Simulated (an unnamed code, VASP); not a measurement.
One calculation of Sr2SnB6, two programs

```
Sr Sn B
1.0
     0.00000    3.97790    3.97790
     3.97790    0.00000    3.97790
     3.97790    3.97790    0.00000
Sr Sn B
2 1 6
Direct
  0.25000 0.25000 0.25000
  0.75000 0.75000 0.75000
  0.00000 0.00000 0.00000
  0.65660 0.34340 0.34340
  0.34340 0.65660 0.65660
  0.34340 0.65660 0.34340
  0.65660 0.34340 0.65660
  0.34340 0.34340 0.65660
  0.65660 0.65660 0.34340
```

Alike in both runs: task relaxation of cell and atoms; functional PBE; k mesh 8 × 8 × 8; occupations gaussian, width 0.1 eV; no spin polarisation.

```csv
,VASP,unnamed code
version,VASP 6.6.1,unnamed code
potentials or method,"VASP PAW PBE potentials, release 64 (Sr_sv, Sn_d, B)","scalar-relativistic, plane waves, PAW"
plane-wave cutoff (eV),600,420
valence electrons in the cell,52,52
```

|  | VASP | unnamed code | unnamed code less VASP |
| --- | --- | --- | --- |
| gap on the k mesh at the Fermi level, each at its own relaxed structure (eV) | none | none | - |
| relaxed volume (Å³/atom) | 14.18 | 14.14 | -0.044 |
| relaxed length of the cell vector where the two differ most in proportion (Å) | 5.652 | 5.646 | -0.0058 |

A gap of «none» marks a metal or a gap that the smearing closes.

Cost of the runs:

- unnamed code: 45 s of wall time on 1 thread of an Arm Neoverse V1, started by `dft run input.yaml --threads 1 --pin off --max-ram 2048MiB --backend cpu --events-out ev --progress --plain --runs-dir out`.

Each run was timed once on a shared host, so it is rough. The unnamed code's time covers its whole relaxation, of 5 steps. The unnamed code was a development build. These times show the scale of the cost.
